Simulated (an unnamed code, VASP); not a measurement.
**NaTaO in VASP and in the unnamed code**

```
Na Ta O
1.0
     3.74771    0.00000    0.00000
    -1.87386    3.24561    0.00000
     0.00000    0.00000    3.94726
Na Ta O
1 1 1
Direct
  0.00000 0.00000 0.50000
  0.66667 0.33333 0.00000
  0.00000 0.00000 0.00000
```

Alike in both runs: task relaxation of cell and atoms; functional PBE; k mesh 6 × 6 × 5; occupations gaussian, width 0.2 eV; no spin polarisation.

```csv
,VASP,unnamed code
version,VASP 6.6.1,unnamed code
potentials or method,"VASP PAW PBE potentials, release 64 (Na_sv, Ta_sv_GW, O)","scalar-relativistic, plane waves, PAW"
plane-wave cutoff (eV),1130,420
valence electrons in the cell,28,28
```

```tsv
	VASP	unnamed code	unnamed code less VASP
gap on the k mesh at the Fermi level, each at its own relaxed structure (eV)	none	none	-
relaxed volume (Å³/atom)	19.03	19.36	+0.331
relaxed length of the cell vector where the two differ most in proportion (Å)	5.532	5.636	+0.1044
```

A gap of «none» marks a metal or a gap that the smearing closes.

Neither program's run includes spin-orbit coupling. Noted on VASP's run: the volume moved by over 15 %.

Time and hardware:

|  | VASP | unnamed code |
| --- | --- | --- |
| wall time | not given | 33 s |
| run on | 1 core | 1 thread |
| processor | AMD EPYC 7R43 (Zen 3) | Arm Neoverse V1 |
| launch command | `mpirun -np 1 vasp_std > vasp.out` | `dft run input.yaml --threads 1 --pin off --max-ram 2560MiB --backend cpu --events-out ev --progress --plain --runs-dir out` |

Each time is that of a single run on a host shared with other jobs, which can slow it. The unnamed code's time covers its whole relaxation, of 14 steps. The unnamed code was a development build. These times show the scale of the cost.
